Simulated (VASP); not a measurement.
Input of a VASP 6.6.1 run:

INCAR

```
ALGO     = Normal         # electronic algorithm
EDIFF    = 1E-6           # SCF threshold, eV
ENCUT    = 520            # plane-wave cutoff, eV
GGA      = PE             # functional
ISIF     = 2              # what is computed and relaxed
ISMEAR   = 0              # smearing method
ISPIN    = 2              # spin polarisation
IVDW     = 12             # dispersion correction
LASPH    = True           # aspherical terms in the spheres
LCHARG   = True           # write CHGCAR
LELF     = True           # ELF
LORBIT   = 11             # projections on sites
LREAL    = Auto         
LVHAR    = True         
LWAVE    = False          # write WAVECAR
MAGMOM   = 0 0 0 0 0 0 0 0 0 0 0 0 0 0 0 0 0 0 0 0 0 0 0 0 1 # initial moments
NBANDS   = 88             # bands
NELM     = 150            # most SCF steps
PREC     = Accurate       # precision mode
SIGMA    = 0.05           # smearing width, eV
```

The input KPOINTS:

```
k-points
0
Gamma
  2 2 2
```

Contents of POSCAR:

```
Si8BO16
1.0
   -4.1642000000     -4.1642000000      0.0000000000
    4.1642000000     -4.1642000000      0.0000000000
    0.0000000000      0.0000000000      5.3272000000
Si O B
8 16 1
Direct
    0.5186020868      0.4914399586      0.0037548403
   -0.0102266843      0.4971069324      0.2535856253
    0.4961190124      0.4917987623      0.4869920504
    0.1023704114      0.5565694906      0.7622476852
   -0.0104848537     -0.0024986469      0.0018812677
    0.4910193159     -0.0090913402      0.2487406789
   -0.0066733727     -0.0044521947      0.4904939026
    0.4886683060     -0.0014217308      0.7477243161
    0.2114877547      0.5090423624      0.0340920519
   -0.0052481939      0.1941763746      0.2431801124
    0.7878519489      0.5373968865      0.0550430035
   -0.0041933531      0.8068208641      0.2546756345
    0.2018975652      0.5066117543      0.4766513338
   -0.0192467200      0.1685429301      0.7390235039
    0.7834935287      0.4651097006      0.4856314557
    0.0036314201      0.8115522186      0.7485001642
    0.6857187579     -0.0062697376     -0.0045109715
    0.4935005673      0.6976721921      0.2577000362
    0.2947474193     -0.0082191101     -0.0018222395
    0.4895415048      0.2911976692      0.2437583711
    0.6862996105     -0.0051478604      0.5005257030
    0.4811553572      0.6854973891      0.7478541021
    0.2962274463     -0.0038371860      0.4975265696
    0.4578858081      0.2998372918      0.7463130219
    0.8594730561      0.3813487294      0.7262666808
```

Potentials or basis: VASP PAW PBE potentials, release 64 (Si, O, B).

The run is started by

```sh
$ cat potpaw_PBE.64/Si/POTCAR potpaw_PBE.64/O/POTCAR potpaw_PBE.64/B/POTCAR > POTCAR
$ mpirun -np 1 vasp_std > vasp.out
```

Question: What does it give for the net moment?

Answer: 1.00 μB per cell.

Question: Predict the band gap on the k mesh.

Answer: 0.55 eV.

Question: Estimate the pressure.

Answer: 34.7 GPa.

Question: Predict the largest force.

Answer: 0.076 eV/Å.

Forces in eV/Å, atoms in the order of the input:
```
Si   0.027  0.025  0.003
Si  -0.026 -0.035  0.019
Si   0.005  0.007 -0.024
Si   0.032  0.069 -0.006
Si  -0.007  0.000 -0.020
Si   0.003  0.001 -0.006
Si  -0.002 -0.007  0.026
Si  -0.005  0.006  0.003
O   -0.034 -0.037  0.036
O    0.015 -0.013  0.008
O    0.010  0.007 -0.026
O   -0.025  0.030 -0.012
O   -0.012 -0.019 -0.020
O   -0.005  0.021  0.014
O    0.009 -0.016 -0.028
O   -0.008 -0.032 -0.011
O   -0.003 -0.010  0.000
O    0.016 -0.017 -0.006
O    0.003  0.005  0.004
O   -0.020  0.024 -0.001
O   -0.014 -0.012  0.000
O    0.000  0.010 -0.004
O    0.007  0.007 -0.004
O    0.009 -0.020  0.004
B    0.027  0.007  0.052
```

Caveat: the k points lie up to 0.59 Å⁻¹ apart.

Cost: the PBE+D3(BJ) single point behind this (25 atoms in its input) took 8.8 min of wall time on one MPI rank of Intel Xeon Platinum 8259CL (Skylake/Cascade Lake). The host was shared with other jobs, which can slow a run.
